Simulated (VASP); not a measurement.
# Ga3B2As (P6/mmm) in VASP: further runs

Runs on Ga3B2As. Level: PBE. Tasks: single point, relaxation of cell and atoms.

Program: VASP 6.6.1. These are calculated values, not measurements. Logs are shortened: lines on timing, memory, paths and dates and some standing lists are left out, and cuts for length are marked.

## 1. The cell of the first run

The structure is hexagonal, space group P6/mmm (No. 191). Conventional cell: a = 5.327 Å, b = 5.327 Å, c = 4.046 Å, α = 90.00°, β = 90.00°, γ = 120.00°. Ga (site symmetry mmm) has 4 B at 2.54 Å and 4 Ga at 2.66 Å and 4 As at 3.34 Å within 3.4 Å. Within 3.4 Å of B (site symmetry -6m2) lie 6 Ga at 2.54 Å and 3 As at 3.08 Å and 3 B at 3.08 Å. Within 4.1 Å of As (site symmetry 6/mmm) lie 6 B at 3.08 Å and 12 Ga at 3.34 Å and 2 As at 4.05 Å.

The cell was generated, and may not be a known phase.

## 2. Single point, PBE

INCAR

```
SYSTEM = Ga3B2As
PREC = Accurate
ENCUT = 520
EDIFF = 1E-6
ISMEAR = 0
SIGMA = 0.1
LREAL = .False.
LASPH = .True.
NELM = 80
ALGO = Normal
ISIF = 2
LWAVE = .False.
LCHARG = .False.
GGA = PE
NBANDS = 34
```

KPOINTS

```
regular mesh
0
Gamma
  6 6 4
  0 0 0
```

POSCAR

```
Ga3B2As
1.0
    5.3268653600      0.0000000000      0.0000000000
   -2.6634326800      4.6132007300      0.0000000000
    0.0000000000      0.0000000000      4.0463546500
Ga B As
3 2 1
Direct
    0.5000000000      0.5000000000      0.5000000000
    0.5000000000      0.0000000000      0.5000000000
    0.0000000000      0.5000000000      0.5000000000
    0.6666666700      0.3333333300      0.0000000000
    0.3333333300      0.6666666700      0.0000000000
    0.0000000000      0.0000000000      0.0000000000
```

Potentials or basis: VASP PAW PBE potentials, release 64 (Ga_d, B, As).

Launch:

```
$ cat potpaw_PBE.64/Ga_d/POTCAR potpaw_PBE.64/B/POTCAR potpaw_PBE.64/As/POTCAR > POTCAR
$ mpirun -np 1 vasp_std > vasp.out
```

OUTCAR:

```text
SYSTEM = Ga3B2As
   PREC = Accurate
   ENCUT = 520
   EDIFF = 1E-6
   ISMEAR = 0
   LREAL = .False.
   LASPH = .True.
   NELM = 80
   ISIF = 2
   GGA = PE

 ion  position               nearest neighbor table
   1  0.500  0.500  0.500-   4 2.54   5 2.54   4 2.54   5 2.54   3 2.66   3 2.66   2 2.66   2 2.66

   2  0.500  0.000  0.500-   4 2.54   5 2.54   4 2.54   5 2.54   1 2.66   3 2.66   1 2.66   3 2.66

   3  0.000  0.500  0.500-   4 2.54   5 2.54   4 2.54   5 2.54   1 2.66   1 2.66   2 2.66   2 2.66

   4  0.667  0.333  0.000-   3 2.54   3 2.54   2 2.54   2 2.54   1 2.54   1 2.54
   5  0.333  0.667  0.000-   3 2.54   3 2.54   2 2.54   2 2.54   1 2.54   1 2.54
   6  0.000  0.000  0.000-

  LATTYP: Found a hexagonal cell.
 ALAT       =     5.3268653600
 C/A-ratio  =     0.7596127134

  Lattice vectors:

 A1 = (   5.3268653600,   0.0000000000,   0.0000000000)
 A2 = (  -2.6634326800,   4.6132007300,   0.0000000000)
 A3 = (   0.0000000000,   0.0000000000,   4.0463546500)

Analysis of symmetry for initial positions (statically):
=====================================================================
 Subroutine PRICEL returns:
 Original cell was already a primitive cell.

 Routine SETGRP: Setting up the symmetry group for a
 hexagonal supercell.

 Subroutine GETGRP returns: Found 24 space group operations
 (whereof 24 operations were pure point group operations)
 out of a pool of 24 trial point group operations.

The static configuration has the point symmetry D_6h.

Analysis of symmetry for dynamics (positions and initial velocities):
=====================================================================
 Subroutine PRICEL returns:
 Original cell was already a primitive cell.

 Routine SETGRP: Setting up the symmetry group for a
 hexagonal supercell.

 Subroutine GETGRP returns: Found 24 space group operations
 (whereof 24 operations were pure point group operations)
 out of a pool of 24 trial point group operations.

The dynamic configuration has the point symmetry D_6h.

 Subroutine INISYM returns: Found 24 space group operations
 (whereof 24 operations are pure point group operations),
 and found     1 'primitive' translations

----------------------------------------------------------------------------------------

                                     Primitive cell

  volume of cell :      99.4347

  direct lattice vectors                    reciprocal lattice vectors
     5.326865360  0.000000000  0.000000000     0.187727666  0.108384618  0.000000000
    -2.663432680  4.613200730  0.000000000     0.000000000  0.216769236  0.000000000
     0.000000000  0.000000000  4.046354650     0.000000000  0.000000000  0.247136024
[... 94 lines left out ...]
   ISIF   =      2    stress and relaxation
   ISYM   =      2    0-nonsym 1-usesym 2-fastsym
   POTIM  = 0.5000    time-step for ionic-motion
   TEBEG  =    0.0;   TEEND  =   0.0 temperature during run
   PSTRESS=    0.0 pullay stress
   NELECT =      50.0000    total number of electrons
   NUPDOWN=      -1.0000    fix difference up-down
   EMIN   =  10.00;   EMAX   =-10.00  energy-range for DOS
   EFERMI =   0.00;   METHOD = LEGACY
   ISMEAR =     0;   SIGMA  =   0.10  broadening in eV -4-tet -1-fermi 0-gaus
   EFERMI_NEDOS =   21; number of points for ismear=-14 and -15
   IALGO  =     38    algorithm
   IMIX   =      4    mixing-type and parameters
     AMIX     =   0.40;   BMIX     =  1.00
     AMIX_MAG =   1.60;   BMIX_MAG =  1.00
  volume/ion in A,a.u.               =      16.57       111.84
  Fermi-wavevector in a.u.,A,eV,Ry     =   1.301824  2.460090 23.058403  1.694745
  Thomas-Fermi vector in A             =   2.432932
   LORBIT       =      0    0 simple, 1 ext, 2 COOP (PROOUT), +10 PAW based schemes
   GGA     = PE    functional components
   LHFCALC =     F    Hartree Fock is set to
   AEXX    =    0.0000 exact exchange contribution
   IVDW    =     0    specifies the selected vdW correction
   LEPSILON=     F    determine dielectric tensor
   LRPA    =     F    only Hartree local field effects (RPA)
 non-spin polarized calculation
 Gauss-broadening in eV      SIGMA  =   0.10
  energy-cutoff  :      520.00
  volume of cell :       99.43
 maximum number of plane-waves:      2700
 NGX is ok and might be reduce to    40

 number of electron      49.9999997 magnetization

 Free energy of the ion-electron system (eV)
  ---------------------------------------------------
  ext. energy  EPLUGINS =         0.00000000
  ---------------------------------------------------
  free energy    TOTEN  =       -20.21111105 eV

  energy without entropy =      -20.19310384  energy(sigma->0) =      -20.20210744

 E-fermi :   5.0100     XC(G=0): -10.7205

 val. band max:        5.0010259624   @ k =   0.3333   0.1667   0.2500
 cond. band min:       5.0200040238   @ k =   0.5000   0.0000   0.0000
 fundamental gap:      0.0189780613
 Fermi energy:         5.0099880190

 k-point     1 :       0.0000    0.0000    0.0000
  band No.  band energies     occupation
      1     -10.3361      2.00000
      2     -10.2011      2.00000
      3     -10.2011      2.00000
      4     -10.1143      2.00000
      5     -10.0057      2.00000
      6      -9.9415      2.00000
[... 766 lines left out ...]
     33      10.5528      0.00000
     34      12.0880      0.00000

------------------------ aborting loop because EDIFF is reached ----------------------------------------

  FORCE on cell =-STRESS in cart. coord.  units (eV):
  Direction    XX          YY          ZZ          XY          YZ          ZX
  --------------------------------------------------------------------------------------
  -------------------------------------------------------------------------------------
  Total       -0.7592134     -0.7592134     -7.5546335      0.0000000     -0.0000000      0.0000000
  in kB      -12.2330976    -12.2330977   -121.7267334      0.0000000     -0.0000000      0.0000000
  external PRESSURE =     -48.7309762 kB  Pullay stress =       0.0000000 kB

 VOLUME and BASIS-vectors are now :
 -----------------------------------------------------------------------------
  energy-cutoff  :      520.00
  volume of cell :       99.43
      direct lattice vectors                 reciprocal lattice vectors
     5.326865360  0.000000000  0.000000000     0.187727666  0.108384618  0.000000000
    -2.663432680  4.613200730  0.000000000     0.000000000  0.216769236  0.000000000
     0.000000000  0.000000000  4.046354650     0.000000000  0.000000000  0.247136024

 POSITION                                       TOTAL-FORCE (eV/Angst)
 -----------------------------------------------------------------------------------
      1.33172      2.30660      2.02318         0.000000      0.000000     -0.000000
      2.66343      0.00000      2.02318         0.000000      0.000000     -0.000000
     -1.33172      2.30660      2.02318         0.000000      0.000000     -0.000000
      2.66343      1.53773      0.00000         0.000000      0.000000      0.000000
     -0.00000      3.07547      0.00000        -0.000000     -0.000000     -0.000000
      0.00000      0.00000      0.00000         0.000000      0.000000     -0.000000
 -----------------------------------------------------------------------------------
    total drift:                               -0.000000      0.000000     -0.000000

  FREE ENERGIE OF THE ION-ELECTRON SYSTEM (eV)
  ---------------------------------------------------
  free  energy   TOTEN  =       -20.2111110457 eV

  energy  without entropy=      -20.1931038388  energy(sigma->0) =      -20.20210744
```

It took 57 s on 1 thread of Intel Xeon Platinum 8488C (Sapphire Rapids), shared host; peak memory 0.24 GiB.

Results:

```yaml
Free_energy: -20.2111 eV
Pressure: -4.9 GPa
Band_gap_on_the_k_mesh: zero (bands 25 and 26 overlap by 3.54 eV)
```

Stress tensor (GPa, compression positive):
```
 -1.22   0.00   0.00
  0.00  -1.22   0.00
  0.00   0.00 -12.17
```

Caveat: the k points lie up to 0.39 Å⁻¹ apart, too coarse for converged energies and pressures of a metal.

## 3. Relaxation of cell and atoms, PBE

This run uses another cell than the first one, of 15.47 Å³/atom.

INCAR

```
SYSTEM = Ga3B2As
ALGO     = Normal         ! electronic algorithm
EDIFF    = 1E-6           ! SCF threshold, eV
EDIFFG   = -0.04          ! ionic threshold
ENCUT    = 600            ! plane-wave cutoff, eV
GGA      = PE             ! functional
IBRION   = 2              ! ionic algorithm
ISIF     = 3              ! what is computed and relaxed
ISMEAR   = 0              ! smearing method
LASPH    = .TRUE.         ! aspherical terms in the spheres
LCHARG   = .FALSE.        ! write CHGCAR
LREAL    = .FALSE.        ! projectors in reciprocal space
LWAVE    = .FALSE.        ! write WAVECAR
NELM     = 60             ! most SCF steps
NSW      = 90             ! ionic steps
PREC     = Accurate       ! precision mode
SIGMA    = 0.1            ! smearing width, eV
```

KPOINTS

```
k-points
0
G
  3 3 6
  0 0 0
```

POSCAR

```
Ga3B2As
1.0
    5.9700399500      0.0000000000      0.0000000000
   -2.9850199750      5.1702062583      0.0000000000
    0.0000000000      0.0000000000      3.0063395822
Ga B As
3 2 1
Direct
    0.5000000000      0.5000000000      0.5000000000
    0.5000000000      0.0000000000      0.5000000000
    0.0000000000      0.5000000000      0.5000000000
    0.6666666667      0.3333333333      0.0000000000
    0.3333333333      0.6666666667      0.0000000000
    0.0000000000      0.0000000000      0.0000000000
```

Potentials or basis: VASP PAW PBE potentials, release 64 (Ga_d, B, As).

Launch:

```
$ cat potpaw_PBE.64/Ga_d/POTCAR potpaw_PBE.64/B/POTCAR potpaw_PBE.64/As/POTCAR > POTCAR
$ mpirun -np 1 vasp_std > vasp.out
```

Run time: 5.3 min. Hardware: 1 thread of Intel Xeon Platinum 8488C (Sapphire Rapids), shared host; peak memory 0.25 GiB.

It converged, with:

```yaml
Free_energy: -22.6721 eV
Relaxed_volume: 15.73 Å³/atom
Relaxed_cell: a = 6.431 Å, b = 6.431 Å, c = 2.635 Å, α = 90.00°, β = 90.00°, γ = 120.00°
Space_group_after_relaxing_to_0.1_Å: P6/mmm (No. 191)
Energy_gained_by_relaxing: 120.4 meV/atom
Ionic_steps: 11
Pressure_after_relaxing: 0.0 GPa
Band_gap_on_the_k_mesh: zero (bands 25 and 26 overlap by 2.29 eV)
```

Step by step:
```csv
step,energy change (eV),largest force (eV/Å),pressure (GPa),volume (Å³)
1,0.0000,0.0000,-0.86,92.79
2,-0.4308,0.0000,0.67,91.45
3,-0.5651,0.0000,2.48,90.33
4,-0.1970,0.0000,10.92,87.48
5,-0.6361,0.0000,3.92,89.72
6,-0.6415,0.0000,5.33,89.20
7,-0.6461,0.0000,4.91,89.35
8,-0.6940,0.0000,-1.04,96.35
9,-0.7158,0.0000,0.83,93.76
10,-0.7199,0.0000,-0.51,94.75
11,-0.7226,0.0000,0.03,94.37
```

Final structure:
```yaml
crystal:
  lattice:
    - [6.43080, 0.00000, 0.00000]
    - [-3.21540, 5.56924, 0.00000]
    - [0.00000, 0.00000, 2.63481]
  atoms:
    - { symbol: Ga, position: [0.50000, 0.50000, 0.50000] }
    - { symbol: Ga, position: [0.50000, 0.00000, 0.50000] }
    - { symbol: Ga, position: [0.00000, 0.50000, 0.50000] }
    - { symbol: B, position: [0.66667, 0.33333, 0.00000] }
    - { symbol: B, position: [0.33333, 0.66667, 0.00000] }
    - { symbol: As, position: [0.00000, 0.00000, 0.00000] }
```

Levels at points of the mesh, in eV from the Fermi level:
```csv
k point,band 21,band 22,band 23,band 24,band 25,band 26,band 27,band 28,band 29,band 30
"(0.00, 0.00, 0.00)",-5.38,-5.38,-1.43,-1.43,1.59,3.53,3.67,4.14,4.14,5.00
"(0.00, 0.00, 0.50)",-4.00,-3.96,-3.96,-1.85,-1.85,-0.56,-0.56,0.83,0.83,2.10
```

Caveat: the k points lie up to 0.40 Å⁻¹ apart in the final cell, too coarse for converged energies and pressures of a metal.

## 4. Single point, PBE

This run uses another cell than the first one, of 15.54 Å³/atom.

INCAR

```
ALGO = Normal
EDIFF = 1E-6
ENCUT = 520
GGA = PE
ISIF = 2
ISMEAR = 0
LASPH = T
LCHARG = F
LREAL = F
LWAVE = F
NBANDS = 34
NELM = 80
PREC = Accurate
SIGMA = 0.1
```

KPOINTS

```
k-points
0
Gamma
  6 6 14
```

Edit POSCAR of step 3 so:

```diff
@@ -2,5 +2,5 @@
 1.0
-    5.9700399500      0.0000000000      0.0000000000
-   -2.9850199750      5.1702062583      0.0000000000
-    0.0000000000      0.0000000000      3.0063395822
+    6.2879055726      0.0000000000      0.0000000000
+   -3.1439527863      5.4454859625      0.0000000000
+    0.0000000000      0.0000000000      2.7237097250
 Ga B As
```

Launch:

```
$ cat potpaw_PBE.64/Ga_d/POTCAR potpaw_PBE.64/B/POTCAR potpaw_PBE.64/As/POTCAR > POTCAR
$ mpirun -np 1 vasp_std > vasp.out
```

Wall time 2.3 min (1 thread of Intel Xeon Platinum 8488C (Sapphire Rapids), shared host); peak memory 0.29 GiB.

Results (log left out):

```
Free energy            : -22.4701 eV
Pressure               : 0.1 GPa
Band gap on the k mesh : zero (bands 25 and 26 overlap by 3.96 eV)
```

Stress tensor (GPa, compression positive):
```
0.04 0.00 0.00
0.00 0.04 0.00
0.00 0.00 0.17
```

Levels at points of the mesh, in eV from the Fermi level:
```tsv
k point	band 21	band 22	band 23	band 24	band 25	band 26	band 27	band 28	band 29	band 30
(0.00, 0.00, 0.00)	-5.02	-5.02	-0.68	-0.68	2.64	3.02	4.59	4.62	5.10	5.10
(0.50, 0.00, 0.00)	-3.99	-2.64	-2.56	-1.50	0.15	2.82	3.03	3.49	3.99	4.83
(0.00, 0.00, 0.50)	-3.72	-3.55	-3.55	-1.69	-1.69	-0.54	-0.54	0.83	0.83	2.51
(0.50, 0.00, 0.50)	-4.37	-3.79	-2.13	-1.06	0.05	0.06	0.92	1.33	1.37	1.59
```

## 5. Relaxation of cell and atoms, PBE

INCAR

```
PREC     = Accurate       # precision mode
ENCUT    = 600            # plane-wave cutoff, eV
EDIFF    = 1E-7           # SCF threshold, eV
ISMEAR   = 0              # smearing method
SIGMA    = 0.1            # smearing width, eV
LREAL    = False          # projectors in reciprocal space
LASPH    = True           # aspherical terms in the spheres
NELM     = 100            # most SCF steps
ALGO     = Normal         # electronic algorithm
ISIF     = 3              # what is computed and relaxed
LWAVE    = False          # write WAVECAR
LCHARG   = False          # write CHGCAR
GGA      = PE             # functional
IBRION   = 2              # ionic algorithm
NSW      = 90             # ionic steps
EDIFFG   = -0.04          # ionic threshold
```

KPOINTS

```
regular mesh
0
Gamma
  6 6 4
```

POSCAR

```
Ga3B2As
1.0
    5.3268653600      0.0000000000      0.0000000000
   -2.6634326800      4.6132007300      0.0000000000
    0.0000000000      0.0000000000      4.0463546500
Ga B As
3 2 1
Direct
    0.5000000000      0.5000000000      0.5000000000
    0.5000000000      0.0000000000      0.5000000000
    0.0000000000      0.5000000000      0.5000000000
    0.6666666700      0.3333333300      0.0000000000
    0.3333333300      0.6666666700      0.0000000000
    0.0000000000      0.0000000000      0.0000000000
```

Launch:

```
$ cat potpaw_PBE.64/Ga_d/POTCAR potpaw_PBE.64/B/POTCAR potpaw_PBE.64/As/POTCAR > POTCAR
$ mpirun -np 1 vasp_std > vasp.out
```

It took 15 min on 1 thread of Intel Xeon Platinum 8488C (Sapphire Rapids), shared host; peak memory 0.31 GiB.

Results (log left out):

- Free energy: -22.3211 eV
- Relaxed volume: 15.49 Å³/atom
- Relaxed cell: a = 5.968 Å, b = 5.968 Å, c = 3.014 Å, α = 90.00°, β = 90.00°, γ = 120.00°
- Space group after relaxing (to 0.1 Å): P6/mmm (No. 191)
- Energy gained by relaxing: 351.6 meV/atom
- Ionic steps: 15
- Pressure after relaxing: -0.1 GPa
- Band gap on the k mesh: zero (bands 25 and 26 overlap by 2.53 eV)

Stress tensor (GPa, compression positive):
```
 0.10  0.00  0.00
 0.00  0.10  0.00
 0.00  0.00 -0.39
```

Step by step:
| step | energy change (eV) | largest force (eV/Å) | pressure (GPa) | volume (Å³) |
| --- | --- | --- | --- | --- |
| 1 | 0.0000 | 0.0000 | -4.89 | 99.43 |
| 2 | -0.3763 | 0.0000 | -1.20 | 92.24 |
| 3 | -0.9496 | 0.0000 | 12.23 | 79.27 |
| 4 | -1.0664 | 0.0000 | 13.74 | 78.48 |
| 5 | -1.1429 | 0.0000 | 15.74 | 77.66 |
| 6 | -1.0738 | 0.0000 | 20.86 | 75.93 |
| 7 | -1.1612 | 0.0000 | 17.45 | 77.04 |
| 8 | -1.3635 | 0.0000 | 14.26 | 78.80 |
| 9 | -1.7523 | 0.0000 | 6.55 | 84.22 |
| 10 | -1.9603 | 0.0000 | -3.18 | 95.61 |
| 11 | -2.0383 | 0.0000 | -2.85 | 95.73 |
| 12 | -2.0584 | 0.0000 | -1.79 | 95.88 |
| 13 | -2.0885 | 0.0000 | -2.33 | 95.85 |
| 14 | -2.1045 | 0.0000 | -1.23 | 94.38 |
| 15 | -2.1099 | 0.0000 | -0.06 | 92.96 |

Final structure:
```
Ga B As
1.0
     5.96777    0.00000    0.00000
    -2.98389    5.16824    0.00000
     0.00000    0.00000    3.01387
Ga B As
3 2 1
Direct
  0.50000 0.50000 0.50000
  0.50000 0.00000 0.50000
  0.00000 0.50000 0.50000
  0.66667 0.33333 0.00000
  0.33333 0.66667 0.00000
  0.00000 0.00000 0.00000
```

Levels at points of the mesh, in eV from the Fermi level:
```tsv
k point	band 21	band 22	band 23	band 24	band 25	band 26	band 27	band 28	band 29	band 30
(0.00, 0.00, 0.00)	-4.63	-4.63	0.69	0.69	0.77	3.15	3.86	4.36	6.45	6.49
(0.50, 0.00, 0.00)	-2.89	-1.67	-1.61	-0.52	1.42	1.46	2.15	4.18	4.26	4.53
(0.00, 0.00, 0.50)	-3.25	-3.25	-2.84	-1.99	-1.99	-1.08	-1.08	0.28	0.28	2.92
(0.50, 0.00, 0.50)	-3.89	-3.73	-2.60	-0.80	0.06	0.48	0.84	1.42	1.55	1.91
```

Caveat: the k points lie up to 0.52 Å⁻¹ apart in the final cell, too coarse for converged energies and pressures of a metal; a cell axis changed by over 15 % at a fixed basis, so the end point is rough.

(Part 1 of 2 ends here.)

The gap in the log of VASP goes by the Fermi energy; the results here count the filled bands.